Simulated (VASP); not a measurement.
# Zn (C2/m) in VASP: single point with r2SCAN

Aim: the single point of Zn with r2SCAN.

All numbers are computed with VASP 6.6.1; they aren't measurements. Logs are shortened: lines on timing, memory, paths and dates and some standing lists are left out, and cuts for length are marked.

**1. The cell of the first run**

It takes space group C2/m (No. 12, monoclinic). Conventional cell: a = 4.776 Å, b = 2.762 Å, c = 6.686 Å, α = 90.00°, β = 104.12°, γ = 90.00°. Within 3.5 Å of Zn (site symmetry 2/m) lie 12 Zn at 2.69 to 2.76 Å. Zn (site symmetry m) has 12 Zn at 2.67 to 2.76 Å within 3.5 Å.

**2. Single point, r2SCAN**

Contents of POSCAR:

```
Zn
1.0
    2.3881638815     -1.3811162819     -0.0037273408
    2.3881638815      1.3811162819     -0.0037273408
   -1.6207184924      0.0000000000      6.4863393320
Zn
3
Direct
    0.0000000000      0.0000000000      0.5000000000
    0.2223256411      0.2223256411      0.1658830728
    0.7776743589      0.7776743589      0.8341169272
```

Contents of INCAR.step1:

```
PREC = Accurate
ENCUT = 520
ISMEAR = 0
SIGMA = 0.1
LREAL = F
LASPH = T
NELM = 100
NBANDS = 25
GGA = PE
ALGO = Normal
EDIFF = 1E-4
LWAVE = T
LCHARG = F
```

Contents of INCAR.step2:

```
PREC = Accurate
ENCUT = 520
EDIFF = 1E-6
ISMEAR = 0
SIGMA = 0.1
LREAL = F
LASPH = T
NELM = 100
ALGO = Normal
ISIF = 2
LWAVE = F
LCHARG = F
METAGGA = R2SCAN
LMIXTAU = T
NBANDS = 25
ISTART = 1
```

Contents of KPOINTS:

```
Automatic mesh
0
Gamma
  8 8 4
```

Potentials or basis: VASP PAW PBE potentials, release 64 (Zn).

Run with:

```bash
> cat potpaw_PBE.64/Zn/POTCAR > POTCAR
> cp INCAR.step1 INCAR
> mpirun -np 1 vasp_std > vasp.out
> cp INCAR.step2 INCAR
> mpirun -np 1 vasp_std > vasp.out
```

OUTCAR:

```text
PREC = Accurate
   ENCUT = 520
   EDIFF = 1E-6
   ISMEAR = 0
   LREAL = F
   LASPH = T
   NELM = 100
   ISIF = 2
   METAGGA = R2SCAN
   ISTART = 1

 ion  position               nearest neighbor table
   1  0.000  0.000  0.500-   3 2.69   3 2.69   2 2.69   2 2.69   2 2.70   3 2.70
   2  0.222  0.222  0.166-   3 2.67   3 2.68   3 2.68   1 2.69   1 2.69   1 2.70
   3  0.778  0.778  0.834-   2 2.67   2 2.68   2 2.68   1 2.69   1 2.69   1 2.70

  LATTYP: Found a base centered monoclinic cell.
 ALAT       =     4.7763335805
 B/A-ratio  =     0.5783165094
 C/A-ratio  =     1.3997672836
 COS(beta)  =    -0.2439275715

  Lattice vectors:

 A1 = (   2.3881638815,  -1.3811162819,  -0.0037273408)
 A2 = (   2.3881638815,   1.3811162819,  -0.0037273408)
 A3 = (  -1.6207184924,   0.0000000000,   6.4863393320)

Analysis of symmetry for initial positions (statically):
=====================================================================
 Subroutine PRICEL returns:
 Original cell was already a primitive cell.

 Routine SETGRP: Setting up the symmetry group for a
 base centered monoclinic supercell.

 Subroutine GETGRP returns: Found  4 space group operations
 (whereof  4 operations were pure point group operations)
 out of a pool of  4 trial point group operations.

The static configuration has the point symmetry C_2h.

Analysis of symmetry for dynamics (positions and initial velocities):
=====================================================================
 Subroutine PRICEL returns:
 Original cell was already a primitive cell.

 Routine SETGRP: Setting up the symmetry group for a
 base centered monoclinic supercell.

 Subroutine GETGRP returns: Found  4 space group operations
 (whereof  4 operations were pure point group operations)
 out of a pool of  4 trial point group operations.

The dynamic configuration has the point symmetry C_2h.

 Subroutine INISYM returns: Found  4 space group operations
 (whereof  4 operations are pure point group operations),
 and found     1 'primitive' translations

----------------------------------------------------------------------------------------

                                     Primitive cell

  volume of cell :      42.7715

  direct lattice vectors                    reciprocal lattice vectors
     2.388163882 -1.381116282 -0.003727341     0.209447547 -0.362025998  0.052333912
     2.388163882  1.381116282 -0.003727341     0.209447547  0.362025998  0.052333912
    -1.620718492  0.000000000  6.486339332     0.000240716  0.000000000  0.154230311

  length of vectors
     2.758771974  2.758771974  6.685755482     0.421509118  0.421509118  0.154230499

  position of ions in fractional coordinates (direct lattice)
     0.000000000  0.000000000  0.500000000
     0.222325641  0.222325641  0.165883073
     0.777674359  0.777674359  0.834116927

  ion indices of the primitive-cell ions
   primitive index   ion index
                 1           1
                 2           2
                 3           3

----------------------------------------------------------------------------------------

 KPOINTS: Automatic mesh

Automatic generation of k-mesh.
 Grid dimensions read from file:
 generate k-points for:    8    8    4

 Generating k-lattice:

  Cartesian coordinates                     Fractional coordinates (reciprocal lattice)
     0.026180943 -0.045253250  0.006541739     0.125000000  0.000000000  0.000000000
     0.026180943  0.045253250  0.006541739     0.000000000  0.125000000  0.000000000
     0.000060179  0.000000000  0.038557578     0.000000000  0.000000000  0.250000000

  Length of vectors
     0.052688640  0.052688640  0.038557625

  Shift w.r.t. Gamma in fractional coordinates (k-lattice)
     0.000000000  0.000000000  0.000000000

 Subroutine IBZKPT returns following result:
 ===========================================

 Found     78 irreducible k-points:

 Following reciprocal coordinates:
            Coordinates               Weight
  0.000000  0.000000  0.000000      1.000000
  0.125000  0.000000  0.000000      4.000000
  0.250000  0.000000  0.000000      4.000000
  0.375000  0.000000  0.000000      4.000000
  0.500000  0.000000  0.000000      2.000000
  0.125000  0.125000  0.000000      2.000000
[... 16 lines left out ...]
  0.125000  0.000000  0.250000      4.000000
  0.250000  0.000000  0.250000      4.000000
 [... further k-points ...]
   k-points           NKPTS =     78   k-points in BZ     NKDIM =     78   number of bands    NBANDS=     25
   number of dos      NEDOS =    301   number of ions     NIONS =      3
   total plane-waves  NPLWV =  28800
   dimension x,y,z NGX =    24 NGY =   24 NGZ =   50
   dimension x,y,z NGXF=    48 NGYF=   48 NGZF=  100
   ions per type =               3
   NGX,Y,Z   is equivalent  to a cutoff of  14.46, 14.46, 12.43 a.u.
   NGXF,Y,Z  is equivalent  to a cutoff of  28.93, 28.93, 24.87 a.u.
 SYSTEM =  unknown system
   PREC   = accura    normal or accurate (medium, high low for compatibility)
   ISTART =      1    job   : 0-new  1-cont  2-samecut
   ICHARG =      0    charge: 1-file 2-atom 10-const
   ISPIN  =      1    spin polarized calculation?
   LNONCOLLINEAR =      F non collinear calculations
   LSORBIT =      F    spin-orbit coupling
   LASPH  =      T    aspherical Exc in radial PAW
   ENCUT  =  520.0 eV  38.22 Ry    6.18 a.u.   5.13  5.13 12.43*2*pi/ulx,y,z
   NELM   =    100;   NELMIN=  2; NELMDL=  0     # of ELM steps
   EDIFF  = 0.1E-05   stopping-criterion for ELM
   LREAL  =      F    real-space projection
   EDIFFG = 0.1E-04   stopping-criterion for IOM
   NSW    =      0    number of steps for IOM
   IBRION =     -1    ionic relax: 0-MD 1-quasi-New 2-CG
   NFREE  =      0    steps in history (QN), initial steepest desc. (CG)
   ISIF   =      2    stress and relaxation
   ISYM   =      2    0-nonsym 1-usesym 2-fastsym
   POTIM  = 0.5000    time-step for ionic-motion
   TEBEG  =    0.0;   TEEND  =   0.0 temperature during run
   PSTRESS=    0.0 pullay stress
   NELECT =      36.0000    total number of electrons
   NUPDOWN=      -1.0000    fix difference up-down
   EMIN   =  10.00;   EMAX   =-10.00  energy-range for DOS
   EFERMI =   0.00;   METHOD = LEGACY
   ISMEAR =     0;   SIGMA  =   0.10  broadening in eV -4-tet -1-fermi 0-gaus
   EFERMI_NEDOS =   21; number of points for ismear=-14 and -15
   IALGO  =     38    algorithm
   IMIX   =      4    mixing-type and parameters
     AMIX     =   0.40;   BMIX     =  1.00
     AMIX_MAG =   1.60;   BMIX_MAG =  1.00
  volume/ion in A,a.u.               =      14.26        96.21
  Fermi-wavevector in a.u.,A,eV,Ry     =   1.545696  2.920942 32.506720  2.389177
  Thomas-Fermi vector in A             =   2.651038
   LORBIT       =      0    0 simple, 1 ext, 2 COOP (PROOUT), +10 PAW based schemes
   METAGGA = R2SCAN    functional components
   LHFCALC =     F    Hartree Fock is set to
   AEXX    =    0.0000 exact exchange contribution
   IVDW    =     0    specifies the selected vdW correction
   LEPSILON=     F    determine dielectric tensor
   LRPA    =     F    only Hartree local field effects (RPA)
 non-spin polarized calculation
 Gauss-broadening in eV      SIGMA  =   0.10
  energy-cutoff  :      520.00
  volume of cell :       42.77
 maximum number of plane-waves:      1165
 NGX is ok and might be reduce to    24
   NGX = 11   NGY = 11   NGZ = 25

 number of electron      36.0000002 magnetization

 Free energy of the ion-electron system (eV)
  ---------------------------------------------------
  ext. energy  EPLUGINS =         0.00000000
  ---------------------------------------------------
  free energy    TOTEN  =       -26.70464796 eV

  energy without entropy =      -26.70169110  energy(sigma->0) =      -26.70316953

 E-fermi :   3.6718     XC(G=0): -13.0569

 val. band max:        3.6424336922   @ k =  -0.1250   0.1250   0.5000
 cond. band min:       3.7234359824   @ k =   0.3750   0.0000   0.2500
 fundamental gap:      0.0810022903
 Fermi energy:         3.6717577100

 k-point     1 :       0.0000    0.0000    0.0000
  band No.  band energies     occupation
      1      -7.9543      2.00000
      2      -5.5772      2.00000
      3      -5.5461      2.00000
      4      -4.7342      2.00000
      5      -4.7302      2.00000
      6      -4.6836      2.00000
[... 17 lines left out ...]
     24      20.2508      0.00000
     25      21.6354      0.00000

 k-point     2 :       0.1250    0.0000    0.0000
  band No.  band energies     occupation
      1      -7.5085      2.00000
      2      -5.3947      2.00000
      3      -5.3482      2.00000
      4      -4.8094      2.00000
      5      -4.7942      2.00000
      6      -4.6846      2.00000
[... 17 lines left out ...]
     24      18.3177      0.00000
     25      19.5337      0.00000

 k-point     3 :       0.2500    0.0000    0.0000
  band No.  band energies     occupation
      1      -6.3165      2.00000
      2      -5.1920      2.00000
      3      -5.1568      2.00000
      4      -5.0307      2.00000
      5      -4.9525      2.00000
      6      -4.7695      2.00000
[... 17 lines left out ...]
     24      15.0645      0.00000
     25      15.7965      0.00000

 k-point     4 :       0.3750    0.0000    0.0000
  band No.  band energies     occupation
      1      -5.5624      2.00000
      2      -5.3184      2.00000
      3      -5.2633      2.00000
      4      -5.1598      2.00000
      5      -5.1264      2.00000
      6      -4.7450      2.00000
[... 17 lines left out ...]
     24      14.0565      0.00000
     25      14.1972      0.00000

 k-point     5 :       0.5000    0.0000    0.0000
  band No.  band energies     occupation
      1      -5.5668      2.00000
      2      -5.3604      2.00000
      3      -5.3184      2.00000
      4      -5.2096      2.00000
      5      -5.1849      2.00000
      6      -4.7816      2.00000
[... 17 lines left out ...]
     24      13.3518      0.00000
     25      13.5094      0.00000

 k-point     6 :       0.1250    0.1250    0.0000
  band No.  band energies     occupation
      1      -7.4862      2.00000
      2      -5.4091      2.00000
      3      -5.3587      2.00000
      4      -4.8116      2.00000
      5      -4.7750      2.00000
      6      -4.6783      2.00000
[... 17 lines left out ...]
     24      18.9116      0.00000
     25      19.3040      0.00000
[... 393 lines left out ...]
 k-point    21 :       0.5000    0.5000    0.0000
  band No.  band energies     occupation
      1      -5.5652      2.00000
      2      -5.4409      2.00000
      3      -5.3410      2.00000
      4      -5.2307      2.00000
      5      -4.8665      2.00000
      6      -4.8447      2.00000
[... 17 lines left out ...]
     24      12.0430      0.00000
     25      16.4850      0.00000

 k-point    22 :       0.0000    0.0000    0.2500
  band No.  band energies     occupation
      1      -7.7106      2.00000
      2      -6.0349      2.00000
      3      -5.5358      2.00000
      4      -4.7277      2.00000
      5      -4.7221      2.00000
      6      -4.7063      2.00000
[... 17 lines left out ...]
     24      20.7498      0.00000
     25      21.2964      0.00000

 k-point    23 :       0.1250    0.0000    0.2500
  band No.  band energies     occupation
      1      -7.1927      2.00000
      2      -5.8495      2.00000
      3      -5.4008      2.00000
      4      -4.8560      2.00000
      5      -4.7758      2.00000
      6      -4.7494      2.00000
[... 17 lines left out ...]
     24      18.3922      0.00000
     25      18.5502      0.00000

 k-point    24 :       0.2500    0.0000    0.2500
  band No.  band energies     occupation
      1      -6.0449      2.00000
      2      -5.4376      2.00000
      3      -5.2115      2.00000
      4      -4.9867      2.00000
      5      -4.8521      2.00000
      6      -4.7788      2.00000
[... 17 lines left out ...]
     24      15.5609      0.00000
     25      16.2628      0.00000

 [... further k-points ...]

------------------------ aborting loop because EDIFF is reached ----------------------------------------

  FORCE on cell =-STRESS in cart. coord.  units (eV):
  Direction    XX          YY          ZZ          XY          YZ          ZX
  --------------------------------------------------------------------------------------
  -------------------------------------------------------------------------------------
  Total        0.0877438      0.1392668      0.0809653      0.0000000      0.0000000     -0.0029014
  in kB        3.2867946      5.2167909      3.0328769      0.0000000      0.0000000     -0.1086844
  external PRESSURE =       3.8454875 kB  Pullay stress =       0.0000000 kB

 VOLUME and BASIS-vectors are now :
 -----------------------------------------------------------------------------
  energy-cutoff  :      520.00
  volume of cell :       42.77
      direct lattice vectors                 reciprocal lattice vectors
     2.388163882 -1.381116282 -0.003727341     0.209447547 -0.362025998  0.052333912
     2.388163882  1.381116282 -0.003727341     0.209447547  0.362025998  0.052333912
    -1.620718492  0.000000000  6.486339332     0.000240716  0.000000000  0.154230311

 POSITION                                       TOTAL-FORCE (eV/Angst)
 -----------------------------------------------------------------------------------
     -0.81036      0.00000      3.24317         0.000000      0.000000      0.000000
      0.79305      0.00000      1.07432         0.012582      0.000000      0.001685
      2.36256      0.00000      5.40457        -0.012582      0.000000     -0.001685
 -----------------------------------------------------------------------------------
    total drift:                               -0.000000      0.000000      0.000000

  FREE ENERGIE OF THE ION-ELECTRON SYSTEM (eV)
  ---------------------------------------------------
  free  energy   TOTEN  =       -26.7046479642 eV

  energy  without entropy=      -26.7016910988  energy(sigma->0) =      -26.70316953
```

Run time: 4.5 min. Hardware: 1 thread of AMD EPYC 7R13 (Zen 3), shared host; peak memory 0.17 GiB.

Results:

| Property | Result |
| --- | --- |
| Free energy | -26.7046 eV |
| Pressure | 0.4 GPa |
| Largest force | 0.013 eV/Å |
| Band gap on the k mesh | zero (bands 18 and 19 overlap by 2.39 eV) |

Forces in eV/Å, atoms in the order of the input:
```
Zn   0.000  0.000  0.000
Zn   0.013  0.000  0.002
Zn  -0.013  0.000 -0.002
```

Levels at points of the mesh, in eV from the Fermi level:
```tsv
k point	band 14	band 15	band 16	band 17	band 18	band 19	band 20	band 21	band 22	band 23
(0.00, 0.00, 0.00)	-7.78	-7.70	-7.69	-7.10	-7.07	4.81	4.85	16.13	16.14	16.48
(0.50, 0.00, 0.00)	-7.59	-7.57	-3.96	-3.37	-2.31	0.14	1.24	2.25	8.65	9.60
(0.50, 0.50, 0.00)	-7.59	-7.55	-3.57	-3.20	-2.96	-0.98	2.58	4.37	5.98	7.92
(0.00, 0.00, 0.50)	-7.89	-7.88	-7.64	-7.64	-3.33	-0.88	13.15	13.21	15.52	15.59
(0.50, 0.00, 0.50)	-7.58	-7.55	-3.61	-3.23	-2.95	-0.92	2.45	4.21	6.13	8.05
(0.50, 0.50, 0.50)	-7.59	-7.57	-3.96	-3.36	-2.22	0.25	1.15	2.16	8.84	9.55
```

Caveat: the PAW data sets were made with another functional, which shifts forces and pressure a little.
